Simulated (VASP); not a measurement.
# Au (Fd-3m) in VASP: further runs

Au is run at these levels: r2SCAN; tasks: single point.

All numbers are computed with VASP 6.6.1; they aren't measurements. Logs are shortened: lines on timing, memory, paths and dates and some standing lists are left out, and cuts for length are marked.

**1. The cell of the first run**

The structure is cubic, space group Fd-3m (No. 227). The conventional cell has a = 6.077 Å, b = 6.077 Å, c = 6.077 Å, α = 90.00°, β = 90.00°, γ = 90.00°. Within 3.5 Å of Au (site symmetry -43m) lie 4 Au at 2.63 Å.

This isn't the form of Au at room conditions, which is fcc.

**2. Single point, r2SCAN (28.06 Å³/atom)**

POSCAR

```
Au
1.0
    0.0000000000      3.0386725701      3.0386725701
    3.0386725701      0.0000000000      3.0386725701
    3.0386725701      3.0386725701      0.0000000000
Au
2
Direct
    0.0000000000      0.0000000000      0.0000000000
    0.2500000000      0.2500000000      0.2500000000
```

INCAR.step1

```
  PREC = Accurate
  ENCUT = 550
  ISMEAR = -1
  SIGMA = 0.05
  LREAL = False
  LASPH = True
  NELM = 120
  NBANDS = 18
  GGA = PE
  ALGO = Normal
  EDIFF = 1E-5
  LWAVE = True
  LCHARG = False
  GGA_COMPAT = False
```

INCAR.step2

```
  PREC = Accurate
  ENCUT = 550
  EDIFF = 1E-6
  ISMEAR = -1
  SIGMA = 0.05
  LREAL = False
  LASPH = True
  NELM = 120
  ALGO = Normal
  ISIF = 2
  LWAVE = False
  LCHARG = False
  METAGGA = R2SCAN
  LMIXTAU = True
  NBANDS = 18
  ISTART = 1
  GGA_COMPAT = False
```

KPOINTS

```
regular mesh
0
Gamma
  10 10 10
```

Potentials or basis: VASP PAW PBE potentials, release 64 (Au).

Command:

```console
> cat potpaw_PBE.64/Au/POTCAR > POTCAR
> cp INCAR.step1 INCAR
> mpirun -np 1 vasp_std > vasp.out
> cp INCAR.step2 INCAR
> mpirun -np 1 vasp_std > vasp.out
```

OUTCAR:

```text
PREC = Accurate
   ENCUT = 550
   EDIFF = 1E-6
   ISMEAR = -1
   LREAL = False
   LASPH = True
   NELM = 120
   ISIF = 2
   METAGGA = R2SCAN
   ISTART = 1

 ion  position               nearest neighbor table
   1  0.000  0.000  0.000-   2 2.63   2 2.63   2 2.63   2 2.63
   2  0.250  0.250  0.250-   1 2.63   1 2.63   1 2.63   1 2.63

  LATTYP: Found a face centered cubic cell.
 ALAT       =     6.0773451402

  Lattice vectors:

 A1 = (   0.0000000000,   3.0386725701,   3.0386725701)
 A2 = (   3.0386725701,   0.0000000000,   3.0386725701)
 A3 = (   3.0386725701,   3.0386725701,   0.0000000000)

Analysis of symmetry for initial positions (statically):
=====================================================================
 Subroutine PRICEL returns:
 Original cell was already a primitive cell.

 Routine SETGRP: Setting up the symmetry group for a
 face centered cubic supercell.

 Subroutine GETGRP returns: Found 48 space group operations
 (whereof 24 operations were pure point group operations)
 out of a pool of 48 trial point group operations.

The static configuration has the point symmetry T_d .
 The point group associated with its full space group is O_h .

Analysis of symmetry for dynamics (positions and initial velocities):
=====================================================================
 Subroutine PRICEL returns:
 Original cell was already a primitive cell.

 Routine SETGRP: Setting up the symmetry group for a
 face centered cubic supercell.

 Subroutine GETGRP returns: Found 48 space group operations
 (whereof 24 operations were pure point group operations)
 out of a pool of 48 trial point group operations.

The dynamic configuration has the point symmetry T_d .
 The point group associated with its full space group is O_h .

 Subroutine INISYM returns: Found 48 space group operations
 (whereof 24 operations are pure point group operations),
 and found     1 'primitive' translations

----------------------------------------------------------------------------------------

                                     Primitive cell

  volume of cell :      56.1154

  direct lattice vectors                    reciprocal lattice vectors
     0.000000000  3.038672570  3.038672570    -0.164545534  0.164545534  0.164545534
     3.038672570  0.000000000  3.038672570     0.164545534 -0.164545534  0.164545534
     3.038672570  3.038672570  0.000000000     0.164545534  0.164545534 -0.164545534

  length of vectors
     4.297331960  4.297331960  4.297331960     0.285001225  0.285001225  0.285001225

  position of ions in fractional coordinates (direct lattice)
     0.000000000  0.000000000  0.000000000
     0.250000000  0.250000000  0.250000000

  ion indices of the primitive-cell ions
   primitive index   ion index
                 1           1
                 2           2

----------------------------------------------------------------------------------------

 KPOINTS: regular mesh

Automatic generation of k-mesh.
 Grid dimensions read from file:
 generate k-points for:   10   10   10

 Generating k-lattice:

  Cartesian coordinates                     Fractional coordinates (reciprocal lattice)
    -0.016454553  0.016454553  0.016454553     0.100000000  0.000000000  0.000000000
     0.016454553 -0.016454553  0.016454553     0.000000000  0.100000000  0.000000000
     0.016454553  0.016454553 -0.016454553     0.000000000  0.000000000  0.100000000

  Length of vectors
     0.028500122  0.028500122  0.028500122

  Shift w.r.t. Gamma in fractional coordinates (k-lattice)
     0.000000000  0.000000000  0.000000000

 Subroutine IBZKPT returns following result:
 ===========================================

 Found     47 irreducible k-points:

 Following reciprocal coordinates:
            Coordinates               Weight
  0.000000  0.000000  0.000000      1.000000
  0.100000  0.000000  0.000000      8.000000
  0.200000  0.000000  0.000000      8.000000
  0.300000  0.000000  0.000000      8.000000
  0.400000  0.000000  0.000000      8.000000
  0.500000  0.000000  0.000000      4.000000
[... 16 lines left out ...]
  0.300000  0.300000  0.000000      6.000000
  0.400000  0.300000  0.000000     24.000000
 [... further k-points ...]
   k-points           NKPTS =     47   k-points in BZ     NKDIM =     47   number of bands    NBANDS=     18
   number of dos      NEDOS =    301   number of ions     NIONS =      2
   total plane-waves  NPLWV =  46656
   dimension x,y,z NGX =    36 NGY =   36 NGZ =   36
   dimension x,y,z NGXF=    72 NGYF=   72 NGZF=   72
   ions per type =               2
   NGX,Y,Z   is equivalent  to a cutoff of  13.93, 13.93, 13.93 a.u.
   NGXF,Y,Z  is equivalent  to a cutoff of  27.85, 27.85, 27.85 a.u.
 SYSTEM =  unknown system
   PREC   = accura    normal or accurate (medium, high low for compatibility)
   ISTART =      1    job   : 0-new  1-cont  2-samecut
   ICHARG =      0    charge: 1-file 2-atom 10-const
   ISPIN  =      1    spin polarized calculation?
   LNONCOLLINEAR =      F non collinear calculations
   LSORBIT =      F    spin-orbit coupling
   LASPH  =      T    aspherical Exc in radial PAW
   ENCUT  =  550.0 eV  40.42 Ry    6.36 a.u.   8.22  8.22  8.22*2*pi/ulx,y,z
   NELM   =    120;   NELMIN=  2; NELMDL=  0     # of ELM steps
   EDIFF  = 0.1E-05   stopping-criterion for ELM
   LREAL  =      F    real-space projection
   EDIFFG = 0.1E-04   stopping-criterion for IOM
   NSW    =      0    number of steps for IOM
   IBRION =     -1    ionic relax: 0-MD 1-quasi-New 2-CG
   NFREE  =      0    steps in history (QN), initial steepest desc. (CG)
   ISIF   =      2    stress and relaxation
   ISYM   =      2    0-nonsym 1-usesym 2-fastsym
   POTIM  = 0.5000    time-step for ionic-motion
   TEBEG  =    0.0;   TEEND  =   0.0 temperature during run
   PSTRESS=    0.0 pullay stress
   NELECT =      22.0000    total number of electrons
   NUPDOWN=      -1.0000    fix difference up-down
   EMIN   =  10.00;   EMAX   =-10.00  energy-range for DOS
   EFERMI =   0.00;   METHOD = LEGACY
   ISMEAR =    -1;   SIGMA  =   0.05  broadening in eV -4-tet -1-fermi 0-gaus
   EFERMI_NEDOS =   21; number of points for ismear=-14 and -15
   IALGO  =     38    algorithm
   IMIX   =      4    mixing-type and parameters
     AMIX     =   0.40;   BMIX     =  1.00
     AMIX_MAG =   1.60;   BMIX_MAG =  1.00
  volume/ion in A,a.u.               =      28.06       189.34
  Fermi-wavevector in a.u.,A,eV,Ry     =   1.198179  2.264231 19.532982  1.435634
  Thomas-Fermi vector in A             =   2.334075
   LORBIT       =      0    0 simple, 1 ext, 2 COOP (PROOUT), +10 PAW based schemes
   METAGGA = R2SCAN    functional components
   LHFCALC =     F    Hartree Fock is set to
   AEXX    =    0.0000 exact exchange contribution
   IVDW    =     0    specifies the selected vdW correction
   LEPSILON=     F    determine dielectric tensor
   LRPA    =     F    only Hartree local field effects (RPA)
 non-spin polarized calculation
  energy-cutoff  :      550.00
  volume of cell :       56.12
 maximum number of plane-waves:      1676
 NGX is ok and might be reduce to    36
   NGX = 17   NGY = 17   NGZ = 17

 number of electron      21.9999997 magnetization

 Free energy of the ion-electron system (eV)
  ---------------------------------------------------
  ext. energy  EPLUGINS =         0.00000000
  ---------------------------------------------------
  free energy    TOTEN  =       -99.60899874 eV

  energy without entropy =      -99.60546885  energy(sigma->0) =      -99.60723380

 E-fermi :   2.9619     XC(G=0): -10.1627

 val. band max:        2.9383655706   @ k =   0.5000   0.1000   0.0000
 cond. band min:       3.1671049007   @ k =  -0.4000   0.4000   0.0000
 fundamental gap:      0.2287393301
 Fermi energy:         2.9619350616

 k-point     1 :       0.0000    0.0000    0.0000
  band No.  band energies     occupation
      1      -3.3045      2.00000
      2      -1.4565      2.00000
      3      -1.4565      2.00000
      4      -1.4365      2.00000
      5      -1.4365      2.00000
      6      -1.4365      2.00000
[... 10 lines left out ...]
     17      14.1596      0.00000
     18      14.1596      0.00000

 k-point     2 :       0.1000    0.0000    0.0000
  band No.  band energies     occupation
      1      -3.1821      2.00000
      2      -1.5845      2.00000
      3      -1.5845      2.00000
      4      -1.4457      2.00000
      5      -1.2734      2.00000
      6      -1.2734      2.00000
[... 10 lines left out ...]
     17      14.7964      0.00000
     18      14.7964      0.00000

 k-point     3 :       0.2000    0.0000    0.0000
  band No.  band energies     occupation
      1      -2.8460      2.00000
      2      -1.6554      2.00000
      3      -1.6554      2.00000
      4      -1.4685      2.00000
      5      -1.1269      2.00000
      6      -1.1269      2.00000
[... 10 lines left out ...]
     17      14.9550      0.00000
     18      15.2996      0.00000

 k-point     4 :       0.3000    0.0000    0.0000
  band No.  band energies     occupation
      1      -2.4076      2.00000
      2      -1.6532      2.00000
      3      -1.6532      2.00000
      4      -1.4958      2.00000
      5      -1.0767      2.00000
      6      -1.0767      2.00000
[... 10 lines left out ...]
     17      15.2160      0.00000
     18      15.2160      0.00000

 k-point     5 :       0.4000    0.0000    0.0000
  band No.  band energies     occupation
      1      -2.0580      2.00000
      2      -1.5976      2.00000
      3      -1.5976      2.00000
      4      -1.5241      2.00000
      5      -1.1255      2.00000
      6      -1.1255      2.00000
[... 10 lines left out ...]
     17      15.0662      0.00000
     18      15.0662      0.00000

 k-point     6 :       0.5000    0.0000    0.0000
  band No.  band energies     occupation
      1      -1.9318      2.00000
      2      -1.5562      2.00000
      3      -1.5562      2.00000
      4      -1.5415      2.00000
      5      -1.1721      2.00000
      6      -1.1721      2.00000
[... 10 lines left out ...]
     17      15.0075      0.00000
     18      15.0075      0.00000

 k-point     7 :       0.1000    0.1000    0.0000
  band No.  band energies     occupation
      1      -3.1401      2.00000
      2      -1.6914      2.00000
      3      -1.4453      2.00000
      4      -1.4453      2.00000
      5      -1.3886      2.00000
      6      -1.1647      2.00000
[... 10 lines left out ...]
     17      15.3073      0.00000
     18      15.7618      0.00000

 k-point     8 :       0.2000    0.1000    0.0000
  band No.  band energies     occupation
      1      -2.8708      2.00000
      2      -1.7760      2.00000
      3      -1.5148      2.00000
      4      -1.4659      2.00000
      5      -1.2432      2.00000
      6      -1.0118      2.00000
[... 10 lines left out ...]
     17      15.0262      0.00000
     18      16.0612      0.00000
[... 229 lines left out ...]
     17      15.8566      0.00000
     18      16.8852      0.00000

 k-point    20 :      -0.4000    0.2000    0.0000
  band No.  band energies     occupation
      1      -1.8580      2.00000
      2      -1.6839      2.00000
      3      -1.6830      2.00000
      4      -1.4616      2.00000
      5      -1.0195      2.00000
      6      -0.7306      2.00000
[... 10 lines left out ...]
     17      16.4759      0.00000
     18      17.6490      0.00000

 k-point    21 :      -0.3000    0.2000    0.0000
  band No.  band energies     occupation
      1      -1.9199      2.00000
      2      -1.7670      2.00000
      3      -1.7202      2.00000
      4      -1.3941      2.00000
      5      -1.1585      2.00000
      6      -0.6596      2.00000
[... 10 lines left out ...]
     17      16.1295      0.00000
     18      16.2780      0.00000

 k-point    22 :      -0.2000    0.2000    0.0000
  band No.  band energies     occupation
      1      -2.2413      2.00000
      2      -1.8020      2.00000
      3      -1.6256      2.00000
      4      -1.4484      2.00000
      5      -1.1843      2.00000
      6      -0.7460      2.00000
[... 10 lines left out ...]
     17      14.8801      0.00000
     18      15.6511      0.00000

 k-point    23 :       0.3000    0.3000    0.0000
  band No.  band energies     occupation
      1      -2.0236      2.00000
      2      -1.9605      2.00000
      3      -1.5082      2.00000
      4      -1.5082      2.00000
      5      -0.8763      2.00000
      6      -0.6039      2.00000
[... 10 lines left out ...]
     17      18.5254      0.00000
     18      18.5254      0.00000

 k-point    24 :       0.4000    0.3000    0.0000
  band No.  band energies     occupation
      1      -1.9493      2.00000
      2      -1.7354      2.00000
      3      -1.5635      2.00000
      4      -1.5339      2.00000
      5      -0.7077      2.00000
      6      -0.6391      2.00000
[... 10 lines left out ...]
     17      18.1374      0.00000
     18      18.8616      0.00000

 [... further k-points ...]

------------------------ aborting loop because EDIFF is reached ----------------------------------------

  FORCE on cell =-STRESS in cart. coord.  units (eV):
  Direction    XX          YY          ZZ          XY          YZ          ZX
  --------------------------------------------------------------------------------------
  -------------------------------------------------------------------------------------
  Total        0.0059671      0.0059671      0.0059671      0.0000000      0.0000000      0.0000000
  in kB        0.1703684      0.1703684      0.1703684      0.0000000      0.0000000      0.0000000
  external PRESSURE =       0.1703684 kB  Pullay stress =       0.0000000 kB

 VOLUME and BASIS-vectors are now :
 -----------------------------------------------------------------------------
  energy-cutoff  :      550.00
  volume of cell :       56.12
      direct lattice vectors                 reciprocal lattice vectors
     0.000000000  3.038672570  3.038672570    -0.164545534  0.164545534  0.164545534
     3.038672570  0.000000000  3.038672570     0.164545534 -0.164545534  0.164545534
     3.038672570  3.038672570  0.000000000     0.164545534  0.164545534 -0.164545534

 POSITION                                       TOTAL-FORCE (eV/Angst)
 -----------------------------------------------------------------------------------
      0.00000      0.00000      0.00000        -0.000000     -0.000000     -0.000000
      1.51934      1.51934      1.51934         0.000000      0.000000      0.000000
 -----------------------------------------------------------------------------------
    total drift:                                0.000000      0.000000      0.000000

  FREE ENERGIE OF THE ION-ELECTRON SYSTEM (eV)
  ---------------------------------------------------
  free  energy   TOTEN  =       -99.6089987446 eV

  energy  without entropy=      -99.6054688512  energy(sigma->0) =      -99.60723380
```

It took 4.3 min on 1 thread of Intel Xeon 8259CL, shared host; peak memory 0.23 GiB.

What came out:

```
Free energy            : -99.6090 eV
Pressure               : 0.0 GPa
Band gap on the k mesh : zero (bands 11 and 12 overlap by 0.70 eV)
```

Levels at points of the mesh, in eV from the Fermi level:
```tsv
k point	band 9	band 10	band 11	band 12	band 13	band 14
(0.00, 0.00, 0.00)	-2.44	-1.40	-1.40	9.14	10.16	10.17
(0.50, 0.00, 0.00)	-1.52	-1.52	-0.83	-0.38	7.19	7.19
(0.50, 0.50, 0.00)	-1.34	-1.34	0.30	0.30	3.98	3.98
```

Caveat: the PAW data sets were made with another functional, which shifts forces and pressure a little; spin-orbit coupling is left out, which moves the levels of the heavy elements.

[end of part 1 of 2]
